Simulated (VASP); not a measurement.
# AgPdCl3: relaxation of cell and atoms with PBE

Crystal: AgPdCl3.

```xyz
10
Lattice="6.7407 0.0000 0.0000 -3.3703 5.8376 0.0000 0.0000 0.0000 5.7589" Properties=species:S:1:pos:R:3 pbc="T T T"
Ag    0.0000    0.0000    2.8795
Ag    0.0000    0.0000    0.0000
Pd    0.0000    3.8917    4.3192
Pd    3.3703    1.9459    1.4397
Cl    0.0000    1.7046    1.4397
Cl    5.2645    0.8523    4.3192
Cl    3.3703    4.1330    4.3192
Cl   -1.8941    4.9853    1.4397
Cl    1.8941    4.9853    1.4397
Cl    1.4762    0.8523    4.3192
```

```yaml
Program: VASP 6.6.1
Task: relaxation of cell and atoms
Functional: PBE
Potentials_or_basis: VASP PAW PBE potentials, release 64 (Ag_sv_GW, Pd_sv_GW, Cl)
Cutoff: 630 eV
k_mesh: 3 × 3 × 4
Occupations: gaussian, width 0.1 eV
Spin: no spin polarisation
Dipole_correction: no
Further_INCAR_settings: ALGO = Normal; EDIFF = 1e-07; IBRION = 2; EDIFFG = -0.04; NSW = 90; ISIF = 3
```

* Relaxed volume: 23.51 Å³/atom
* Relaxed cell: a = 6.630 Å, b = 6.630 Å, c = 6.176 Å, α = 90.00°, β = 90.00°, γ = 120.00°
* Space group after relaxing (to 0.1 Å): P6_3/mmc (No. 194)
* Energy gained by relaxing: 639.1 meV/atom
* Ionic steps: 14
* Pressure after relaxing: 0.0 GPa
* Band gap on the k mesh: zero (bands 58 and 59 overlap by 0.08 eV)

The path:
```
step  energy change (eV)  largest force (eV/Å)  pressure (GPa)  volume (Å³)
   1              0.0000                6.1698           22.07       226.61
   2             -3.7161                0.7495           -5.63       344.94
   3             -5.5773                0.4508           -1.76       285.08
   4             -5.5811                0.5061           -1.55       283.73
   5             -5.5818                0.5646           -1.33       282.34
   6             -5.7395                0.5776           -1.15       274.57
   7             -6.1362                0.5817           -0.18       252.05
   8             -6.0490                0.0576            5.04       210.54
   9             -6.2782                0.5760            1.25       236.10
  10             -6.2950                0.4802            2.27       227.10
  11             -6.3664                0.0141            1.09       227.83
  12             -6.3664                0.0123            1.10       227.82
  13             -6.3852                0.0032            0.52       231.43
  14             -6.3910                0.0003           -0.02       235.09
```

Final structure:
```xyz
10
Lattice="6.6297 0.0000 0.0000 -3.3149 5.7415 0.0000 0.0000 0.0000 6.1762" Properties=species:S:1:pos:R:3 pbc="T T T"
Ag    0.0000    0.0000    3.0881
Ag    0.0000    0.0000    0.0000
Pd    0.0000    3.8277    4.6322
Pd    3.3149    1.9138    1.5441
Cl    0.0000    2.0526    1.5441
Cl    4.8521    1.0263    4.6322
Cl    3.3149    3.6889    4.6322
Cl   -1.5372    4.7152    1.5441
Cl    1.5372    4.7152    1.5441
Cl    1.7776    1.0263    4.6322
```

Levels at points of the mesh, in eV from the Fermi level:
```
           k point  band 54  band 55  band 56  band 57  band 58  band 59  band 60  band 61  band 62  band 63
(0.00, 0.00, 0.00)    -0.35    -0.25    -0.25     0.04     0.04     0.43     0.43     1.59     2.30     4.62
(0.00, 0.00, 0.50)    -0.40    -0.36    -0.36     0.01     0.01     0.01     0.01     2.31     2.31     4.76
```

It took 40 min on 1 thread of AMD EPYC 9R45 96-Core Processor (Zen 5), with other jobs on the host, peak memory 0.52 GiB.
